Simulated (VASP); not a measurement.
# TiAl3 (R3m) in VASP: further runs

Runs on TiAl3. Level: PBEsol. Tasks: single point.

All numbers are computed with VASP 6.6.1; they aren't measurements. Logs are shortened: lines on timing, memory, paths and dates and some standing lists are left out, and cuts for length are marked.

## 1. The cell of the first run

It takes space group R3m (No. 160, trigonal). Conventional cell: a = 5.584 Å, b = 5.584 Å, c = 6.839 Å, α = 90.00°, β = 90.00°, γ = 120.00°. Within 3.6 Å of Ti (site symmetry 3m) lie 12 Al at 2.71 to 2.87 Å. Within 3.6 Å of Al (site symmetry m) lie 4 Ti at 2.71 to 2.87 Å and 8 Al at 2.79 Å.

## 2. Single point, PBEsol (atom 1 (Ti) moved -0.100 Å along Cartesian [1 1 1])

Contents of INCAR:

```
  PREC = Accurate
  ENCUT = 520
  EDIFF = 1E-6
  ISMEAR = 0
  SIGMA = 0.15
  LREAL = F
  LASPH = T
  NELM = 60
  ALGO = Fast
  ISIF = 2
  LWAVE = F
  LCHARG = T
  GGA = PS
  LELF = T
  LVHAR = T
  NBANDS = 18
```

Contents of KPOINTS:

```
Automatic mesh
0
Gamma
  12 12 12
```

Contents of POSCAR:

```
TiAl3
1.0
    3.9483448106      0.0000000000      0.0000000000
    0.0000000000      3.9483448106      0.0000000000
    0.0000000000      0.0000000000      3.9483448106
Ti Al
1 3
Direct
   -0.0146225899     -0.0146225899     -0.0146225899
    0.5000000000      0.5000000000      0.0000000000
    0.5000000000      0.0000000000      0.5000000000
    0.0000000000      0.5000000000      0.5000000000
```

Potentials or basis: VASP PAW PBE potentials, release 64 (Ti_sv, Al).

Started as:

```
$ cat potpaw_PBE.64/Ti_sv/POTCAR potpaw_PBE.64/Al/POTCAR > POTCAR
$ mpirun -np 1 vasp_std > vasp.out
```

OUTCAR:

```text
PREC = Accurate
   ENCUT = 520
   EDIFF = 1E-6
   ISMEAR = 0
   LREAL = F
   LASPH = T
   NELM = 60
   ISIF = 2
   GGA = PS

 ion  position               nearest neighbor table
   1  0.985  0.985  0.985-   2 2.71   3 2.71   4 2.71   4 2.79   3 2.79   4 2.79   2 2.79   3 2.79
                             2 2.79   3 2.87   4 2.87   2 2.87
   2  0.500  0.500  0.000-   1 2.71   3 2.79   4 2.79   3 2.79   4 2.79   3 2.79   3 2.79   4 2.79
                             4 2.79   1 2.79   1 2.79   1 2.87
   3  0.500  0.000  0.500-   1 2.71   2 2.79   4 2.79   2 2.79   2 2.79   4 2.79   2 2.79   4 2.79
                             4 2.79   1 2.79   1 2.79   1 2.87
   4  0.000  0.500  0.500-   1 2.71   2 2.79   3 2.79   2 2.79   3 2.79   2 2.79   3 2.79   2 2.79
                             3 2.79   1 2.79   1 2.79   1 2.87

  LATTYP: Found a simple cubic cell.
 ALAT       =     3.9483448106

  Lattice vectors:

 A1 = (   3.9483448106,   0.0000000000,   0.0000000000)
 A2 = (   0.0000000000,   3.9483448106,   0.0000000000)
 A3 = (   0.0000000000,   0.0000000000,   3.9483448106)

Analysis of symmetry for initial positions (statically):
=====================================================================
 Subroutine PRICEL returns:
 Original cell was already a primitive cell.

 Routine SETGRP: Setting up the symmetry group for a
 simple cubic supercell.

 Subroutine GETGRP returns: Found  6 space group operations
 (whereof  6 operations were pure point group operations)
 out of a pool of 48 trial point group operations.

The static configuration has the point symmetry C_3v.

Analysis of symmetry for dynamics (positions and initial velocities):
=====================================================================
 Subroutine PRICEL returns:
 Original cell was already a primitive cell.

 Routine SETGRP: Setting up the symmetry group for a
 simple cubic supercell.

 Subroutine GETGRP returns: Found  6 space group operations
 (whereof  6 operations were pure point group operations)
 out of a pool of 48 trial point group operations.

The dynamic configuration has the point symmetry C_3v.

 Subroutine INISYM returns: Found  6 space group operations
 (whereof  6 operations are pure point group operations),
 and found     1 'primitive' translations

----------------------------------------------------------------------------------------

                                     Primitive cell

  volume of cell :      61.5524

  direct lattice vectors                    reciprocal lattice vectors
     3.948344811  0.000000000  0.000000000     0.253270686  0.000000000  0.000000000
     0.000000000  3.948344811  0.000000000     0.000000000  0.253270686  0.000000000
     0.000000000  0.000000000  3.948344811     0.000000000  0.000000000  0.253270686

  length of vectors
     3.948344811  3.948344811  3.948344811     0.253270686  0.253270686  0.253270686

  position of ions in fractional coordinates (direct lattice)
     0.985377410  0.985377410  0.985377410
     0.500000000  0.500000000  0.000000000
     0.500000000  0.000000000  0.500000000
     0.000000000  0.500000000  0.500000000

  ion indices of the primitive-cell ions
   primitive index   ion index
                 1           1
                 2           2
                 3           3
                 4           4

----------------------------------------------------------------------------------------

 KPOINTS: Automatic mesh

Automatic generation of k-mesh.
 Grid dimensions read from file:
 generate k-points for:   12   12   12

 Generating k-lattice:

  Cartesian coordinates                     Fractional coordinates (reciprocal lattice)
     0.021105891  0.000000000  0.000000000     0.083333333  0.000000000  0.000000000
     0.000000000  0.021105891  0.000000000     0.000000000  0.083333333  0.000000000
     0.000000000  0.000000000  0.021105891     0.000000000  0.000000000  0.083333333

  Length of vectors
     0.021105891  0.021105891  0.021105891

  Shift w.r.t. Gamma in fractional coordinates (k-lattice)
     0.000000000  0.000000000  0.000000000

 Subroutine IBZKPT returns following result:
 ===========================================

 Found    189 irreducible k-points:

 Following reciprocal coordinates:
            Coordinates               Weight
  0.000000  0.000000  0.000000      1.000000
  0.083333  0.000000  0.000000      6.000000
  0.166667  0.000000  0.000000      6.000000
  0.250000  0.000000  0.000000      6.000000
  0.333333  0.000000  0.000000      6.000000
  0.416667  0.000000  0.000000      6.000000
[... 16 lines left out ...]
  0.333333  0.166667  0.000000     12.000000
 -0.166667  0.333333  0.000000     12.000000
 [... further k-points ...]
   k-points           NKPTS =    189   k-points in BZ     NKDIM =    189   number of bands    NBANDS=     18
   number of dos      NEDOS =    301   number of ions     NIONS =      4
   total plane-waves  NPLWV =  27000
[... 38 lines left out ...]
  Thomas-Fermi vector in A             =   2.280624
   LORBIT       =      0    0 simple, 1 ext, 2 COOP (PROOUT), +10 PAW based schemes
   GGA     = PS    functional components
   LHFCALC =     F    Hartree Fock is set to
   AEXX    =    0.0000 exact exchange contribution
   IVDW    =     0    specifies the selected vdW correction
   LEPSILON=     F    determine dielectric tensor
   LRPA    =     F    only Hartree local field effects (RPA)
 non-spin polarized calculation
 RMM-DIIS sequential band-by-band and
 Gauss-broadening in eV      SIGMA  =   0.15
  energy-cutoff  :      520.00
  volume of cell :       61.55
 maximum number of plane-waves:      1683
 NGX is ok and might be reduce to    30

 number of electron      20.9999997 magnetization

 Free energy of the ion-electron system (eV)
  ---------------------------------------------------
  ext. energy  EPLUGINS =         0.00000000
  ---------------------------------------------------
  free energy    TOTEN  =       -22.08566970 eV

  energy without entropy =      -22.05731752  energy(sigma->0) =      -22.07149361

 E-fermi :   9.1073     XC(G=0): -10.9357

 val. band max:        9.0982918240   @ k =   0.5000   0.0833   0.0000
 cond. band min:       9.1074988996   @ k =   0.2500   0.1667   0.0000
 fundamental gap:      0.0092070756
 Fermi energy:         9.1073404885

 k-point     1 :       0.0000    0.0000    0.0000
  band No.  band energies     occupation
      1     -47.5918      2.00000
      2     -24.0036      2.00000
      3     -24.0007      2.00000
      4     -24.0007      2.00000
      5      -1.7482      2.00000
      6       5.9745      2.00000
[... 10 lines left out ...]
     17      14.8457      0.00000
     18      14.8881      0.00000

 k-point     2 :       0.0833    0.0000    0.0000
  band No.  band energies     occupation
      1     -47.5917      2.00000
      2     -24.0042      2.00000
      3     -24.0014      2.00000
      4     -24.0006      2.00000
      5      -1.6803      2.00000
      6       5.4272      2.00000
[... 10 lines left out ...]
     17      14.7806      0.00000
     18      14.8089      0.00000

 k-point     3 :       0.1667    0.0000    0.0000
  band No.  band energies     occupation
      1     -47.5916      2.00000
      2     -24.0073      2.00000
      3     -24.0019      2.00000
      4     -24.0003      2.00000
      5      -1.4779      2.00000
      6       4.4617      2.00000
[... 10 lines left out ...]
     17      14.3497      0.00000
     18      14.3515      0.00000

 k-point     4 :       0.2500    0.0000    0.0000
  band No.  band energies     occupation
      1     -47.5913      2.00000
      2     -24.0125      2.00000
      3     -24.0017      2.00000
      4     -23.9999      2.00000
      5      -1.1450      2.00000
      6       3.4418      2.00000
[... 375 lines left out ...]
      4     -24.0003      2.00000
      5      -0.8836      2.00000
      6       3.6571      2.00000
[... 10 lines left out ...]
     17      13.5961      0.00000
     18      14.6024      0.00000

 k-point    23 :       0.3333    0.1667    0.0000
  band No.  band energies     occupation
      1     -47.5909      2.00000
      2     -24.0172      2.00000
      3     -24.0056      2.00000
      4     -23.9999      2.00000
      5      -0.4371      2.00000
      6       2.6998      2.00000
[... 10 lines left out ...]
     17      13.4312      0.00000
     18      14.4950      0.00000

 k-point    24 :      -0.1667    0.3333    0.0000
  band No.  band energies     occupation
      1     -47.5909      2.00000
      2     -24.0171      2.00000
      3     -24.0057      2.00000
      4     -23.9999      2.00000
      5      -0.4371      2.00000
      6       2.7000      2.00000
[... 10 lines left out ...]
     17      13.4439      0.00000
     18      14.5015      0.00000

 [... further k-points ...]

------------------------ aborting loop because EDIFF is reached ----------------------------------------

  FORCE on cell =-STRESS in cart. coord.  units (eV):
  Direction    XX          YY          ZZ          XY          YZ          ZX
  --------------------------------------------------------------------------------------
  -------------------------------------------------------------------------------------
  Total        0.1755670      0.1755670      0.1755670      0.0620159      0.0620159      0.0620159
  in kB        4.5699153      4.5699153      4.5699153      1.6142404      1.6142404      1.6142404
  external PRESSURE =       4.5699153 kB  Pullay stress =       0.0000000 kB

 VOLUME and BASIS-vectors are now :
 -----------------------------------------------------------------------------
  energy-cutoff  :      520.00
  volume of cell :       61.55
      direct lattice vectors                 reciprocal lattice vectors
     3.948344811  0.000000000  0.000000000     0.253270686  0.000000000  0.000000000
     0.000000000  3.948344811  0.000000000     0.000000000  0.253270686  0.000000000
     0.000000000  0.000000000  3.948344811     0.000000000  0.000000000  0.253270686

 POSITION                                       TOTAL-FORCE (eV/Angst)
 -----------------------------------------------------------------------------------
      3.89061      3.89061      3.89061         0.540640      0.540640      0.540640
      1.97417      1.97417      0.00000        -0.241513     -0.241513     -0.057613
      1.97417      0.00000      1.97417        -0.241513     -0.057613     -0.241513
      0.00000      1.97417      1.97417        -0.057613     -0.241513     -0.241513
 -----------------------------------------------------------------------------------
    total drift:                                0.000468      0.000468      0.000471

  FREE ENERGIE OF THE ION-ELECTRON SYSTEM (eV)
  ---------------------------------------------------
  free  energy   TOTEN  =       -22.0856697011 eV

  energy  without entropy=      -22.0573175207  energy(sigma->0) =      -22.07149361
```

Wall time 5.9 min (1 thread of Intel Xeon Platinum 8375C at 2.90GHz (Ice Lake), shared host); peak memory 0.31 GiB.

Results:

- Free energy: -22.0857 eV
- Pressure: 0.5 GPa
- Largest force: 0.936 eV/Å
- Band gap on the k mesh: zero (an odd number of electrons rules out a gap without spin polarisation)

Forces on the atoms (eV/Å):
```
Ti   0.541  0.541  0.541
Al  -0.242 -0.242 -0.058
Al  -0.242 -0.058 -0.242
Al  -0.058 -0.242 -0.242
```

Levels at points of the mesh, in eV from the Fermi level:
| k point | band 7 | band 8 | band 9 | band 10 | band 11 | band 12 | band 13 | band 14 |
| --- | --- | --- | --- | --- | --- | --- | --- | --- |
| (0.00, 0.00, 0.00) | -3.13 | -2.17 | -2.16 | -2.16 | 0.14 | 0.14 | 0.16 | 0.68 |
| (0.50, 0.00, 0.00) | -2.28 | -2.28 | -2.23 | 0.34 | 0.75 | 0.81 | 0.89 | 1.05 |
| (0.50, 0.50, 0.00) | -6.15 | -5.06 | -1.27 | -1.27 | 0.60 | 0.86 | 1.13 | 1.14 |
| (0.50, 0.50, 0.50) | -5.17 | -4.98 | -3.52 | -3.52 | -3.51 | 0.18 | 1.20 | 1.20 |

Caveat: the cell differs from its parent crystal (atom 1 (Ti) moved -0.100 Å along Cartesian [1 1 1]); the PAW data sets were made with another functional, which shifts forces and pressure a little.

## 3. Single point, PBEsol (atom 1 (Ti) moved +0.050 Å along Cartesian [1 1 1])

Contents of INCAR:

```
SYSTEM = TiAl3
ALGO = Fast ; EDIFF = 1E-7
ENCUT = 520 ; GGA = PS
ISIF = 2 ; ISMEAR = 0
LASPH = .True. ; LCHARG = .False.
LREAL = .False. ; LWAVE = .False.
NBANDS = 18 ; NELM = 60
PREC = Accurate ; SIGMA = 0.15
```

Contents of KPOINTS:

```
k-points
0
Gamma
  12 12 12
  0 0 0
```

POSCAR, as its differences from that of step 2:

```diff
@@ -8,3 +8,3 @@
 Direct
-   -0.0146225899     -0.0146225899     -0.0146225899
+    0.0073112949      0.0073112949      0.0073112949
     0.5000000000      0.5000000000      0.0000000000
```

Potentials or basis: VASP PAW PBE potentials, release 64 (Ti_sv, Al).

Started as:

```
$ cat potpaw_PBE.64/Ti_sv/POTCAR potpaw_PBE.64/Al/POTCAR > POTCAR
$ mpirun -np 1 vasp_std > vasp.out
```

Wall time 6.9 min (1 thread of Intel Xeon Platinum 8375C at 2.90GHz (Ice Lake), shared host); peak memory 0.32 GiB.

The run converged. Its results:

```yaml
Free_energy: -22.1207 eV
Pressure: 0.2 GPa
Largest_force: 0.465 eV/Å
Band_gap_on_the_k_mesh: zero (an odd number of electrons rules out a gap without spin polarisation)
```

Forces in eV/Å, atoms in the order of the input:
```
Ti  -0.268 -0.268 -0.268
Al   0.120  0.120  0.029
Al   0.120  0.029  0.120
Al   0.029  0.120  0.120
```

Levels at points of the mesh, in eV from the Fermi level:
```tsv
k point	band 6	band 7	band 8	band 9	band 10	band 11	band 12	band 13	band 14	band 15
(0.00, 0.00, 0.00)	-3.13	-3.13	-2.18	-2.17	-2.17	0.14	0.14	0.15	0.68	4.12
(0.50, 0.00, 0.00)	-8.03	-2.28	-2.28	-2.23	0.38	0.74	0.76	0.92	1.01	1.37
(0.50, 0.50, 0.00)	-6.15	-6.15	-5.07	-1.28	-1.28	0.61	0.86	1.10	1.14	3.58
(0.50, 0.50, 0.50)	-5.18	-5.18	-5.01	-3.52	-3.52	-3.52	0.17	1.20	1.20	2.81
```

Caveat: the cell differs from its parent crystal (atom 1 (Ti) moved +0.050 Å along Cartesian [1 1 1]); the PAW data sets were made with another functional, which shifts forces and pressure a little.

## 4. Single point, PBEsol (atom 1 (Ti) moved +0.075 Å along Cartesian [1 1 1])

Contents of INCAR:

```
SYSTEM = TiAl3
  ALGO = Fast
  EDIFF = 1E-6
  ENCUT = 520
  GGA = PS
  ISIF = 2
  ISMEAR = 0
  LASPH = .True.
  LCHARG = .True.
  LELF = .True.
  LREAL = .False.
  LVHAR = .True.
  LWAVE = .False.
  NBANDS = 18
  NELM = 100
  PREC = Accurate
  SIGMA = 0.15
```

KPOINTS is that of step 3.

POSCAR, as its differences from that of step 3:

```diff
@@ -8,3 +8,3 @@
 Direct
-    0.0073112949      0.0073112949      0.0073112949
+    0.0109669424      0.0109669424      0.0109669424
     0.5000000000      0.5000000000      0.0000000000
```

Started as:

```
$ cat potpaw_PBE.64/Ti_sv/POTCAR potpaw_PBE.64/Al/POTCAR > POTCAR
$ mpirun -np 1 vasp_std > vasp.out
```

Run time: 4.8 min. Hardware: 1 thread of Intel Xeon Platinum 8375C at 2.90GHz (Ice Lake), shared host; peak memory 0.31 GiB.

Results (log left out):

| Property | Result |
| --- | --- |
| Free energy | -22.1061 eV |
| Pressure | 0.3 GPa |
| Largest force | 0.699 eV/Å |
| Band gap on the k mesh | zero (an odd number of electrons rules out a gap without spin polarisation) |

Forces on the atoms (eV/Å):
```
Ti  -0.404 -0.404 -0.404
Al   0.180  0.180  0.043
Al   0.180  0.043  0.180
Al   0.043  0.180  0.180
```

Stress tensor (GPa, compression positive):
```
0.31 0.09 0.09
0.09 0.31 0.09
0.09 0.09 0.31
```

Levels at points of the mesh, in eV from the Fermi level:
```
           k point  band 6  band 7  band 8  band 9  band 10  band 11  band 12  band 13  band 14  band 15
(0.00, 0.00, 0.00)   -3.13   -3.13   -2.17   -2.17    -2.17     0.14     0.14     0.15     0.68     4.12
(0.50, 0.00, 0.00)   -8.03   -2.28   -2.28   -2.23     0.36     0.74     0.78     0.90     1.03     1.36
(0.50, 0.50, 0.00)   -6.15   -6.15   -5.07   -1.28    -1.28     0.61     0.86     1.11     1.14     3.57
(0.50, 0.50, 0.50)   -5.17   -5.17   -5.00   -3.52    -3.52    -3.52     0.18     1.20     1.20     2.81
```

Caveat: the cell differs from its parent crystal (atom 1 (Ti) moved +0.075 Å along Cartesian [1 1 1]); the PAW data sets were made with another functional, which shifts forces and pressure a little.

## 5. Single point, PBEsol (atom 1 (Ti) moved +0.025 Å along Cartesian [1 1 1])

Contents of INCAR:

```
  PREC = Accurate
  ENCUT = 520
  EDIFF = 1E-6
  ISMEAR = 0
  SIGMA = 0.15
  LREAL = F
  LASPH = T
  NELM = 60
  ALGO = Fast
  ISIF = 2
  LWAVE = F
  LCHARG = F
  GGA = PS
  NBANDS = 18
```

Contents of KPOINTS:

```
regular mesh
0
Gamma
  12 12 12
```

POSCAR, as its differences from that of step 4:

```diff
@@ -8,3 +8,3 @@
 Direct
-    0.0109669424      0.0109669424      0.0109669424
+    0.0036556475      0.0036556475      0.0036556475
     0.5000000000      0.5000000000      0.0000000000
```

Started as:

```
$ cat potpaw_PBE.64/Ti_sv/POTCAR potpaw_PBE.64/Al/POTCAR > POTCAR
$ mpirun -np 1 vasp_std > vasp.out
```

It took 5.1 min on 1 thread of Intel Xeon Platinum 8375C at 2.90GHz (Ice Lake), shared host; peak memory 0.31 GiB.

Results (log left out):

```yaml
Free_energy: -22.1293 eV
Pressure: 0.1 GPa
Largest_force: 0.232 eV/Å
Band_gap_on_the_k_mesh: zero (an odd number of electrons rules out a gap without spin polarisation)
```

Forces in eV/Å, atoms in the order of the input:
```
Ti  -0.134 -0.134 -0.134
Al   0.060  0.060  0.015
Al   0.060  0.015  0.060
Al   0.015  0.060  0.060
```

Levels at points of the mesh, in eV from the Fermi level:
| k point | band 6 | band 7 | band 8 | band 9 | band 10 | band 11 | band 12 | band 13 | band 14 | band 15 |
| --- | --- | --- | --- | --- | --- | --- | --- | --- | --- | --- |
| (0.00, 0.00, 0.00) | -3.13 | -3.13 | -2.18 | -2.18 | -2.18 | 0.14 | 0.14 | 0.14 | 0.68 | 4.13 |
| (0.50, 0.00, 0.00) | -8.03 | -2.29 | -2.29 | -2.23 | 0.39 | 0.74 | 0.74 | 0.93 | 1.00 | 1.37 |
| (0.50, 0.50, 0.00) | -6.15 | -6.15 | -5.07 | -1.28 | -1.28 | 0.62 | 0.86 | 1.09 | 1.14 | 3.58 |
| (0.50, 0.50, 0.50) | -5.18 | -5.18 | -5.02 | -3.52 | -3.52 | -3.52 | 0.17 | 1.20 | 1.20 | 2.81 |

Caveat: the cell differs from its parent crystal (atom 1 (Ti) moved +0.025 Å along Cartesian [1 1 1]); the PAW data sets were made with another functional, which shifts forces and pressure a little.

## 6. The runs side by side

| cell | further INCAR settings | gap on the mesh (eV) | pressure (GPa) | largest force (eV/Å) |
| --- | --- | --- | --- | --- |
| as given, atomic positions A | ALGO = Fast; EDIFF = 1e-06; NBANDS = 18 | none | 0.5 | 0.94 |
| as given, atomic positions B | ALGO = Fast; EDIFF = 1e-07; NBANDS = 18 | none | 0.2 | 0.46 |
| as given, atomic positions C | ALGO = Fast; EDIFF = 1e-06; NBANDS = 18 | none | 0.3 | 0.70 |
| as given, atomic positions D | ALGO = Fast; EDIFF = 1e-06; NBANDS = 18 | none | 0.1 | 0.23 |

Alike in all rows: task single point; level PBEsol; potentials or basis VASP PAW PBE potentials, release 64 (Ti_sv, Al); no spin polarisation; k mesh 12 × 12 × 12; cutoff (eV) 520; smearing gaussian 0.15 eV.

Caveats: the PAW data sets were made with another functional, which shifts forces and pressure a little.

Absolute energies hang on the potentials; compare differences alone.

The gap in the log of VASP goes by the Fermi energy; the results here count the filled bands.